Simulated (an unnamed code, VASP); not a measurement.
**One calculation of TiSi, two programs**

The input INCAR:

```
SYSTEM = TiSi
PREC = Accurate
ENCUT = 520
EDIFF = 1E-6
ISMEAR = 0
SIGMA = 0.15
LREAL = .FALSE.
LASPH = .TRUE.
NELM = 80
ALGO = Normal
ISIF = 2
LWAVE = .FALSE.
LCHARG = .FALSE.
GGA = PS
NBANDS = 15
```

Contents of KPOINTS:

```
regular mesh
0
G
  18 18 12
  0 0 0
```

POSCAR

```
TiSi
1.0
    1.8161780000     -2.1176240000      0.0000000000
    1.8161780000      2.1176240000      0.0000000000
    0.0000000000      0.0000000000      3.6898159800
Ti Si
1 1
Direct
    0.5000000000      0.5000000000      0.0000000000
    0.0000000000      0.0000000000      0.5000000000
```

Input for the unnamed code:

```yaml
crystal:
  lattice:
    - [1.816178, -2.117624, 0.0]
    - [1.816178, 2.117624, 0.0]
    - [0.0, 0.0, 3.68981598]
  atoms:
    - { symbol: Ti, position: [0.5, 0.5, 0.0] }
    - { symbol: Si, position: [0.0, 0.0, 0.5] }
basis:
  ecutwfc: 420
kpoints:
  mp_grid: { grid: [18, 18, 12] }
hamiltonian:
  xc: pbesol
scf:
  occupations: { method: gaussian, width: 0.15 }
output:
  forces: true
  stress: true
  eigenvalues: true
```

Change from the starting cell: strain +0.000 along x and y, -0.030 along z, atoms carried along.

Alike in both runs: task single point; functional PBEsol; k mesh 18 × 18 × 12; occupations gaussian, width 0.15 eV; no spin polarisation.

|  | VASP | unnamed code |
| --- | --- | --- |
| version | VASP 6.6.1 | unnamed code |
| potentials or method | VASP PAW PBE potentials, release 64 (Ti_sv, Si) | scalar-relativistic, plane waves, PAW |
| plane-wave cutoff (eV) | 520 | 420 |
| valence electrons in the cell | 16 | 16 |

|  | VASP | unnamed code | unnamed code less VASP |
| --- | --- | --- | --- |
| gap on the k mesh at the Fermi level (eV) | none | none | - |
| pressure (GPa) | 0.5 | 0.5 | -0.03 |
| traceless stress, the component that is largest in VASP (GPa) | 3.38 | 3.32 | -0.060 |

VASP's potentials were made for PBE, not for PBEsol. A gap of «none» marks a metal or a gap that the smearing closes.

Run times:

- unnamed code: 6.1 s of wall time on 1 thread of an Intel Xeon 6975P-C (Granite Rapids), started by `dft run input.yaml --threads 1 --pin off --max-ram 2560MiB --backend cpu --events-out ev --progress --plain --runs-dir out`.

Each run was timed once on a host shared with other jobs, which can slow it. A run may also have computed things that aren't shown. The unnamed code was a development build. These times show the scale of the cost.
